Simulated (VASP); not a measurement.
Crystal: NbAl4Ga2.

```
Al Nb Ga
1.0
     4.96588    0.00000    0.00000
    -2.48294    4.30058    0.00000
     0.00000    0.00000    5.45751
Al Nb Ga
4 1 2
Direct
  0.00000 0.00000 0.00000
  0.50000 0.00000 0.50000
  0.00000 0.50000 0.50000
  0.50000 0.50000 0.50000
  0.00000 0.00000 0.50000
  0.33333 0.66667 0.00000
  0.66667 0.33333 0.00000
```

The cell was generated, and may not be a known phase.

| Quantity | Value |
| --- | --- |
| Program | VASP 6.6.1 |
| Task | relaxation of cell and atoms |
| Functional | PBE |
| Potentials or basis | VASP PAW PBE potentials, release 64 (Al, Nb_sv, Ga_d) |
| Cutoff | 500 eV |
| k mesh | 4 × 4 × 3 |
| Occupations | gaussian, width 0.2 eV |
| Spin | no spin polarisation |

At the start: pressure 18.9 GPa; volume 16.65 Å³/atom.

Task: How do energy, volume and symmetry change on relaxing?

Result: Over 6 steps the energy falls by 254.2 meV/atom and the volume is 19.34 Å³/atom (+16.1 %); space group P6/mmm (No. 191, to 0.1 Å) before and after.

The path:
| step | energy change (eV) | largest force (eV/Å) | pressure (GPa) | volume (Å³) |
| --- | --- | --- | --- | --- |
| 1 | 0.0000 | 0.0000 | 18.94 | 116.55 |
| 2 | -1.3934 | 0.0000 | -6.70 | 152.10 |
| 3 | -1.7067 | 0.0000 | -1.25 | 139.13 |
| 4 | -1.7066 | 0.0000 | -1.51 | 139.60 |
| 5 | -1.7675 | 0.0000 | -0.58 | 136.90 |
| 6 | -1.7792 | 0.0000 | 0.04 | 135.35 |

Final structure:
```yaml
crystal:
  lattice:
    - [5.45272, 0.00000, 0.00000]
    - [-2.72636, 4.72219, 0.00000]
    - [0.00000, 0.00000, 5.25637]
  atoms:
    - { symbol: Al, position: [0.00000, 0.00000, 0.00000] }
    - { symbol: Al, position: [0.50000, 0.00000, 0.50000] }
    - { symbol: Al, position: [0.00000, 0.50000, 0.50000] }
    - { symbol: Al, position: [0.50000, 0.50000, 0.50000] }
    - { symbol: Nb, position: [0.00000, 0.00000, 0.50000] }
    - { symbol: Ga, position: [0.33333, 0.66667, 0.00000] }
    - { symbol: Ga, position: [0.66667, 0.33333, 0.00000] }
```

Caveat: the k points lie up to 0.40 Å⁻¹ apart in the final cell, too coarse for converged energies and pressures of a metal; the volume moved by over 15 % at a fixed basis, so the end points are rough.

Time and hardware: the PBE cell relaxation behind this (7 atoms in its input) took 5.3 min of wall time on one MPI rank of Intel Xeon (Emerald Rapids). Launch command: `mpirun -np 1 vasp_std > vasp.out`. The host was shared with other jobs.
